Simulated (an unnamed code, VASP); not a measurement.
**One calculation of MnSeS, two programs**

```
CELL_PARAMETERS angstrom
3.40267 0.00000 0.00000
-1.70134 2.94680 0.00000
0.00000 0.00000 28.98893
ATOMIC_POSITIONS crystal
Mn 0.00000 0.00000 0.28938
Se 0.66667 0.33333 0.34112
S 0.33333 0.66667 0.24604
```

Alike in both runs: functional PBE; k mesh 18 × 18 × 1; occupations gaussian, width 0.2 eV; collinear spin.

The unnamed code relaxed the structure, and its values are those at the end. VASP's run is a single point on that final structure, the one shown.

|  | VASP | unnamed code |
| --- | --- | --- |
| version | VASP 6.6.1 | unnamed code |
| potentials or method | VASP PAW PBE potentials, release 64 (Mn_pv, Se, S) | scalar-relativistic, plane waves, PAW |
| plane-wave cutoff (eV) | 520 | 420 |
| valence electrons in the cell | 25 | 37 |

VASP gave:

```
gap on the k mesh at the Fermi level (eV)                     : none
rms of the force components (eV/Å)                            : 0.009
net moment per atom (μB)                                      : 0.95
size of the moment on the site where the two differ most (μB) : 2.85
```

Q: Which values does the unnamed code return?

A: gap on the k mesh at the Fermi level (eV): none; rms of the force components (eV/Å): 0.000; net moment per atom (μB): 0.95; size of the moment on the site where the two differ most (μB): 2.71.

Site moments also hang on the region over which each program counts them. A gap of «none» marks a metal or a gap that the smearing closes. VASP's potentials hold 25 valence electrons a cell and the unnamed code's 37, so a difference there can come from the potentials and not from the codes. The unnamed code's warnings: xc potential rough in thin density.

Cost of the runs:

- unnamed code: 12 min of wall time on 1 thread of an Intel Xeon at 2.5 GHz (Skylake/Cascade Lake), started by `dft run input.yaml --threads 1 --pin off --max-ram 2560MiB --backend cpu --events-out ev --progress --plain --runs-dir out`.

Each run was timed once on a host shared with other jobs, which can slow it. The unnamed code's time covers its whole relaxation, of 6 steps. The unnamed code was a development build.
